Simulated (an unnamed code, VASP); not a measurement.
## Au: VASP beside the unnamed code

INCAR

```
SYSTEM = Au
PREC     = Accurate       ! precision mode
ENCUT    = 400            ! plane-wave cutoff, eV
EDIFF    = 1E-6           ! SCF threshold, eV
ISMEAR   = 1              ! smearing method
SIGMA    = 0.1            ! smearing width, eV
LREAL    = .False.        ! projectors in reciprocal space
LASPH    = .True.         ! aspherical terms in the spheres
NELM     = 120            ! most SCF steps
ALGO     = Normal         ! electronic algorithm
ISIF     = 2              ! what is computed and relaxed
LWAVE    = .False.        ! write WAVECAR
LCHARG   = .True.         ! write CHGCAR
LDIPOL   = .True.       
IDIPOL   = 3            
DIPOL    = 0.5 0.5 0.328
GGA      = PE             ! functional
IVDW     = 12             ! dispersion correction
LELF     = .True.         ! ELF
LVHAR    = .True.       
LVACPOTAV= .True.       
NBANDS   = 24             ! bands
GGA_COMPAT= .False.      
NELMDL   = -8
```

Contents of KPOINTS:

```
Automatic mesh
0
Gamma
  15 15 1
  0 0 0
```

The input POSCAR:

```
Au
1.0
    2.8939869520      0.0000000000      0.0000000000
   -1.4469934760      2.5062662187      0.0000000000
    0.0000000000      0.0000000000     28.6380180325
Au
3
Direct
    0.0000000000      0.0000000000      0.2444303231
    0.6666666667      0.3333333333      0.3286321058
    0.3333333333      0.6666666667      0.4122741810
```

Input for the unnamed code:

```yaml
crystal:
  lattice:
    - [2.893986952, 0.0, 0.0]
    - [-1.446993476, 2.5062662187, 0.0]
    - [0.0, 0.0, 28.6380180325]
  atoms:
    - { symbol: Au, position: [0.0, 0.0, 0.2444303231] }
    - { symbol: Au, position: [0.6666666667, 0.3333333333, 0.3286321058] }
    - { symbol: Au, position: [0.3333333333, 0.6666666667, 0.412274181] }
basis:
  ecutwfc: 420
kpoints:
  mp_grid: { grid: [15, 15, 1] }
hamiltonian:
  xc: pbe
  dispersion: d3bj
  pseudopotentials: { kind: paw, paw: { folder: soft_1 } }
scf:
  occupations: { method: methfessel_paxton, width: 0.1 }
  n_extra_bands: 8
  max_iter: 160
output:
  forces: true
  eigenvalues: true
  write_density: true
  write_potential: true
  elf: true
  volumetric_format: npy
efield:
  axis: 3
  dipole_correction: true
```

Alike in both runs: task single point; functional PBE; dispersion D3(BJ); k mesh 15 × 15 × 1; occupations methfessel-paxton of order 1, width 0.1 eV; no spin polarisation.

```csv
,VASP,unnamed code
version,VASP 6.6.1,unnamed code
potentials or method,"VASP PAW PBE potentials, release 64 (Au)","scalar-relativistic, plane waves, PAW"
plane-wave cutoff (eV),400,420
valence electrons in the cell,33,57
```

VASP gave:

- gap on the k mesh at the Fermi level (eV): none
- rms of the force components (eV/Å): 0.023

Task: What did the unnamed code give for the same quantities?

Result: gap on the k mesh at the Fermi level (eV): none; rms of the force components (eV/Å): 0.024.

Atom by atom the forces differ by 0.002 eV/Å (rms over components). A gap of «none» marks a metal or a gap that the smearing closes. VASP's potentials hold 33 valence electrons a cell and the unnamed code's 57, so a difference there can come from the potentials and not from the codes. The unnamed code's warnings: xc potential rough in thin density.

Spin-orbit coupling is off throughout.

How long it took:

- unnamed code: 5.3 s of wall time on 4 threads of an Intel Xeon Platinum 8259CL (Skylake/Cascade Lake), started by `dft run input.yaml --threads 4 --pin off --max-ram 12288MiB --backend cpu --events-out ev --progress --plain --runs-dir out`.

Each time is that of a single run on a shared host, so it is rough. A run may also have computed things that aren't shown. The unnamed code was a development build.
